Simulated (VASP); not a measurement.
# Ta3Si (R-3) in VASP: relaxation of cell and atoms with PBE

Aim: the relaxation of cell and atoms of Ta3Si with PBE.

All numbers are computed with VASP 6.6.1; they aren't measurements. Logs are shortened: lines on timing, memory, paths and dates and some standing lists are left out, and cuts for length are marked.

**1. The cell of the first run**

It takes space group R-3 (No. 148, trigonal). Conventional cell: a = 5.575 Å, b = 5.575 Å, c = 15.527 Å, α = 90.00°, β = 90.00°, γ = 120.00°. Within 3.0 Å of Ta (site symmetry 1) lie 2 Si at 2.25 Å. Si (site symmetry 3) has 6 Ta at 2.25 Å within 3.0 Å.

**2. Relaxation of cell and atoms, PBE**

Input file INCAR:

```
SYSTEM = Ta3Si
PREC = Accurate
ENCUT = 600
EDIFF = 1E-6
ISMEAR = 0
SIGMA = 0.1
LREAL = .False.
LASPH = .True.
NELM = 100
ALGO = Normal
ISIF = 3
LWAVE = .False.
LCHARG = .False.
GGA = PE
IBRION = 2
NSW = 90
EDIFFG = -0.04
```

Input file KPOINTS:

```
regular mesh
0
Gamma
  6 6 6
  0 0 0
```

Input file POSCAR:

```
Ta3Si
1.0
    2.7874618823      1.6093418681      5.1755556506
   -2.7874618823      1.6093418681      5.1755556506
    0.0000000000     -3.2186837363      5.1755556506
Ta Si
6 2
Direct
    0.0820000000      0.4153000000      0.7487000000
    0.7487000000      0.0820000000      0.4153000000
    0.4153000000      0.7487000000      0.0820000000
    0.9180000000      0.5847000000      0.2513000000
    0.2513000000      0.9180000000      0.5847000000
    0.5847000000      0.2513000000      0.9180000000
    0.3333000000      0.3333000000      0.3333000000
    0.6667000000      0.6667000000      0.6667000000
```

Potentials or basis: VASP PAW PBE potentials, release 64 (Ta_pv, Si).

On the command line:

```bash
$ cat potpaw_PBE.64/Ta_pv/POTCAR potpaw_PBE.64/Si/POTCAR > POTCAR
$ mpirun -np 1 vasp_std > vasp.out
```

OUTCAR:

```text
SYSTEM = Ta3Si
   PREC = Accurate
   ENCUT = 600
   EDIFF = 1E-6
   ISMEAR = 0
   LREAL = .False.
   LASPH = .True.
   NELM = 100
   ISIF = 3
   GGA = PE
   IBRION = 2
   NSW = 90
   EDIFFG = -0.04

 ion  position               nearest neighbor table
   1  0.082  0.415  0.749-   8 2.25   7 2.25   5 3.15   6 3.15   4 3.15   3 3.22   2 3.22   3 3.22
                             2 3.22   2 3.22   3 3.22   4 3.22   6 3.22   5 3.22
   2  0.749  0.082  0.415-   8 2.25   7 2.25   4 3.15   6 3.15   5 3.15   3 3.22   1 3.22   3 3.22
                             1 3.22   1 3.22   3 3.22   5 3.22   4 3.22   6 3.22
   3  0.415  0.749  0.082-   8 2.25   7 2.25   4 3.15   5 3.15   6 3.15   1 3.22   2 3.22   2 3.22
                             1 3.22   1 3.22   2 3.22   6 3.22   4 3.22   5 3.22
   4  0.918  0.585  0.251-   7 2.25   8 2.25   2 3.15   3 3.15   1 3.15   6 3.22   5 3.22   6 3.22
                             5 3.22   5 3.22   6 3.22   1 3.22   3 3.22   2 3.22
   5  0.251  0.918  0.585-   7 2.25   8 2.25   1 3.15   3 3.15   2 3.15   6 3.22   4 3.22   6 3.22
                             4 3.22   4 3.22   6 3.22   2 3.22   1 3.22   3 3.22
   6  0.585  0.251  0.918-   7 2.25   8 2.25   1 3.15   2 3.15   3 3.15   5 3.22   4 3.22   5 3.22
                             4 3.22   5 3.22   4 3.22   3 3.22   1 3.22   2 3.22
   7  0.333  0.333  0.333-   4 2.25   5 2.25   6 2.25   2 2.25   3 2.25   1 2.25
   8  0.667  0.667  0.667-   1 2.25   2 2.25   3 2.25   5 2.25   6 2.25   4 2.25

  LATTYP: Found a trigonal (rhomboedric) cell.
 ALAT       =     6.0947765575
 COS(alpha) =     0.5816572054

  Lattice vectors:

 A1 = (   2.7874618823,   1.6093418681,   5.1755556506)
 A2 = (  -2.7874618823,   1.6093418681,   5.1755556506)
 A3 = (   0.0000000000,  -3.2186837363,   5.1755556506)

Analysis of symmetry for initial positions (statically):
=====================================================================
 Subroutine PRICEL returns:
 Original cell was already a primitive cell.

 Routine SETGRP: Setting up the symmetry group for a
 trigonal (rhombohedral) supercell.

 Subroutine GETGRP returns: Found  6 space group operations
 (whereof  6 operations were pure point group operations)
 out of a pool of 12 trial point group operations.

The static configuration has the point symmetry S_6 .

Analysis of symmetry for dynamics (positions and initial velocities):
=====================================================================
 Subroutine PRICEL returns:
 Original cell was already a primitive cell.

 Routine SETGRP: Setting up the symmetry group for a
 trigonal (rhombohedral) supercell.

 Subroutine GETGRP returns: Found  6 space group operations
 (whereof  6 operations were pure point group operations)
 out of a pool of 12 trial point group operations.

The dynamic configuration has the point symmetry S_6 .

 Subroutine INISYM returns: Found  6 space group operations
 (whereof  6 operations are pure point group operations),
 and found     1 'primitive' translations
[... 133 lines left out ...]
   LHFCALC =     F    Hartree Fock is set to
   AEXX    =    0.0000 exact exchange contribution
   IVDW    =     0    specifies the selected vdW correction
   LEPSILON=     F    determine dielectric tensor
   LRPA    =     F    only Hartree local field effects (RPA)
 conjugate gradient relaxation of ions
 non-spin polarized calculation
 Gauss-broadening in eV      SIGMA  =   0.10
  energy-cutoff  :      600.00
  volume of cell :      139.30
 maximum number of plane-waves:      4680
 NGX is ok and might be reduce to    50
   NGX = 25   NGY = 25   NGZ = 25

--------------------------------------- Ionic step        1  -------------------------------------------

 number of electron      74.0000003 magnetization

 Free energy of the ion-electron system (eV)
  ---------------------------------------------------
  ext. energy  EPLUGINS =         0.00000000
  ---------------------------------------------------
  free energy    TOTEN  =       -74.34670819 eV

  energy without entropy =      -74.31874735  energy(sigma->0) =      -74.33272777

------------------------ aborting loop because EDIFF is reached ----------------------------------------

  FORCE on cell =-STRESS in cart. coord.  units (eV):
  Direction    XX          YY          ZZ          XY          YZ          ZX
  --------------------------------------------------------------------------------------
  -------------------------------------------------------------------------------------
  Total       25.0163704     25.0163704     23.1232452      0.0000001     -0.0000000     -0.0000000
  in kB      287.7195683    287.7195683    265.9462594      0.0000009     -0.0000000     -0.0000000
  external PRESSURE =     280.4617987 kB  Pullay stress =       0.0000000 kB
[... 29 lines left out ...]
--------------------------------------- Ionic step        2  -------------------------------------------

 number of electron      74.0000006 magnetization

 E-fermi :   3.2723     XC(G=0): -10.2653

 val. band max:        3.2690972578   @ k =   0.3333  -0.1667   0.5000
 cond. band min:       3.2755854728   @ k =   0.1667   0.1667   0.0000
 fundamental gap:      0.0064882150
 Fermi energy:         3.2723499596

 k-point     1 :       0.0000    0.0000    0.0000
  band No.  band energies     occupation
      1     -31.9657      2.00000
      2     -31.9567      2.00000
      3     -31.9567      2.00000
      4     -31.9530      2.00000
      5     -31.9456      2.00000
      6     -31.9456      2.00000
[... 1196 lines left out ...]
  FREE ENERGIE OF THE ION-ELECTRON SYSTEM (eV)
  ---------------------------------------------------
  free  energy   TOTEN  =       -78.0014629386 eV

  energy  without entropy=      -77.9596827863  energy(sigma->0) =      -77.98057286

[... ionic steps 4 to 15 ...]

--------------------------------------- Ionic step       16  -------------------------------------------

 number of electron      74.0000001 magnetization

------------------------ aborting loop because EDIFF is reached ----------------------------------------
[... 79 lines left out ...]
--------------------------------------- Ionic step       18  -------------------------------------------

 number of electron      74.0000002 magnetization

 Free energy of the ion-electron system (eV)
  ---------------------------------------------------
  ext. energy  EPLUGINS =         0.00000000
  ---------------------------------------------------
  free energy    TOTEN  =       -80.12892532 eV

  energy without entropy =      -80.08395909  energy(sigma->0) =      -80.10644220

 E-fermi :   5.8563     XC(G=0): -11.7969

 val. band max:        5.8547407380   @ k =  -0.3333   0.3333   0.0000
 cond. band min:       5.8598245236   @ k =  -0.3333   0.3333   0.1667
 fundamental gap:      0.0050837856
 Fermi energy:         5.8562897346

 k-point     1 :       0.0000    0.0000    0.0000
  band No.  band energies     occupation
      1     -28.8581      2.00000
      2     -28.7386      2.00000
      3     -28.7386      2.00000
      4     -28.6955      2.00000
      5     -28.6955      2.00000
      6     -28.6710      2.00000
[... 1154 lines left out ...]
  FREE ENERGIE OF THE ION-ELECTRON SYSTEM (eV)
  ---------------------------------------------------
  free  energy   TOTEN  =       -80.1289253199 eV

  energy  without entropy=      -80.0839590883  energy(sigma->0) =      -80.10644220

 reached required accuracy - stopping structural energy minimisation
```

OSZICAR:

```text
N       E                     dE             d eps       ncg     rms          rms(c)
DAV:   1     0.773584370812E+03    0.77358E+03   -0.43798E+04  3536   0.189E+03
DAV:   2    -0.414087365468E+02   -0.81499E+03   -0.80135E+03  3836   0.522E+02
DAV:   3    -0.813402419608E+02   -0.39932E+02   -0.38705E+02  4476   0.971E+01
[... 174 lines left out ...]
DAV:   4    -0.801289381604E+02    0.31395E-04   -0.48314E-04  4116   0.874E-02    0.624E-02
DAV:   5    -0.801289279202E+02    0.10240E-04   -0.79930E-05  4376   0.453E-02    0.346E-02
DAV:   6    -0.801289266215E+02    0.12986E-05   -0.11039E-05  4280   0.172E-02    0.111E-02
DAV:   7    -0.801289253256E+02    0.12959E-05   -0.81757E-07  2288   0.503E-03    0.212E-03
DAV:   8    -0.801289253199E+02    0.57089E-08   -0.23554E-07  2188   0.251E-03
  18 F= -.80128925E+02 E0= -.80106442E+02  d E =-.122489E-02
```

Run time: 80 min. Hardware: 1 thread of Intel Xeon Platinum 8488C (Sapphire Rapids), shared host; peak memory 0.53 GiB.

Results:

- Free energy: -80.1289 eV
- Relaxed volume: 18.67 Å³/atom
- Relaxed cell: a = 6.466 Å, b = 6.466 Å, c = 6.466 Å, α = 50.73°, β = 50.73°, γ = 50.73°
- Space group after relaxing (to 0.1 Å): R-3 (No. 148)
- Energy gained by relaxing: 722.8 meV/atom
- Ionic steps: 18
- Pressure after relaxing: -0.1 GPa
- Largest force after relaxing: 0.029 eV/Å
- Band gap on the k mesh: zero (bands 37 and 38 overlap by 0.22 eV)

Forces on the atoms (eV/Å):
```
Ta  -0.020 -0.020 -0.006
Ta   0.027 -0.007 -0.006
Ta  -0.007  0.027 -0.006
Ta   0.020  0.020  0.006
Ta  -0.027  0.007  0.006
Ta   0.007 -0.027  0.006
Si   0.000  0.000  0.011
Si   0.000  0.000 -0.011
```

Step by step:
```csv
step,energy change (eV),largest force (eV/Å),pressure (GPa),volume (Å³)
1,0.0000,6.1093,28.05,139.30
2,2.0682,0.9973,-28.55,210.23
3,-3.6548,1.6960,-12.06,164.30
4,-3.7147,1.9285,-9.58,161.55
5,-3.7204,2.0672,-8.14,160.09
6,-5.1788,1.1730,1.79,146.96
7,-5.2861,0.7005,7.25,142.47
8,-5.5495,0.9442,0.42,149.64
9,-5.5958,0.6155,1.83,147.54
10,-5.6970,0.3399,-2.77,151.22
11,-5.6971,0.3408,-2.63,151.10
12,-5.7631,0.2115,0.69,148.02
13,-5.7631,0.2114,0.70,148.01
14,-5.7756,0.1536,0.01,148.78
15,-5.7777,0.1255,-0.39,149.24
16,-5.7809,0.0731,0.50,148.68
17,-5.7810,0.0775,0.38,148.76
18,-5.7822,0.0286,-0.14,149.35
```

Final structure:
```
Ta Si
1.0
     2.76996    1.59924    5.61898
    -2.76996    1.59924    5.61898
     0.00000   -3.19847    5.61898
Ta Si
6 2
Cartesian
  -0.8631 -1.6532 7.3601
  1.8632 0.0791 7.3601
  -1.0001 1.5741 7.3601
  0.8631 1.6532 9.4969
  -1.8632 -0.0791 9.4969
  1.0001 -1.5741 9.4969
  0.0000 0.0000 5.5954
  0.0000 0.0000 11.2615
```

Levels at points of the mesh, in eV from the Fermi level:
```
           k point  band 34  band 35  band 36  band 37  band 38  band 39  band 40  band 41
(0.00, 0.00, 0.00)    -1.23    -1.18    -0.18    -0.18    -0.12    -0.12     1.19     1.77
(0.50, 0.00, 0.00)    -1.01    -0.82    -0.61     0.10     0.34     0.35     0.56     1.16
(0.50, 0.50, 0.00)    -1.24    -1.15    -0.74    -0.13     0.19     0.88     0.97     1.05
(0.50, 0.50, 0.50)    -1.50    -0.99    -0.17    -0.17    -0.06    -0.06     1.07     1.95
```

Caveat: spin-orbit coupling is left out, which moves the levels of the heavy elements.
